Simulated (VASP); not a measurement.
Here is a VASP 6.6.1 calculation.

INCAR

```
SYSTEM = TiC
PREC = Accurate
ENCUT = 520
EDIFF = 1E-6
ISMEAR = -1
SIGMA = 0.05
LREAL = .FALSE.
LASPH = .TRUE.
NELM = 60
ALGO = Normal
ISIF = 2
LWAVE = .FALSE.
LCHARG = .FALSE.
LDIPOL = .TRUE.
IDIPOL = 3
DIPOL = 0.5 0.5 0.500
GGA = PE
NBANDS = 24
```

The input KPOINTS:

```
regular mesh
0
G
  13 13 1
  0 0 0
```

POSCAR

```
TiC
1.0
    3.0637012665      0.0000000000      0.0000000000
    0.0000000000      3.0637012665      0.0000000000
    0.0000000000      0.0000000000     18.1664000000
Ti C
2 2
Direct
    0.0000000000      0.0000000000      0.4441097570
    0.5000000000      0.5000000000      0.5558902573
    0.5000000000      0.5000000000      0.4403882599
    0.0000000000      0.0000000000      0.5596117259
```

Potentials or basis: VASP PAW PBE potentials, release 64 (Ti_sv, C).

Run with:

```sh
$ cat potpaw_PBE.64/Ti_sv/POTCAR potpaw_PBE.64/C/POTCAR > POTCAR
$ mpirun -np 1 vasp_std > vasp.out
```

Estimate the largest force.

0.005 eV/Å.

What does it give for the band gap on the k mesh?

Zero (bands 16 and 17 overlap by 0.32 eV).

Forces on the atoms (eV/Å):
```
Ti   0.000  0.000  0.005
Ti   0.000  0.000 -0.005
C    0.000  0.000 -0.001
C    0.000  0.000  0.001
```

Run time: the PBE single point behind this (4 atoms in its input) took 2.5 min of wall time on one MPI rank of Intel Xeon 8481C. The host was shared with other jobs.
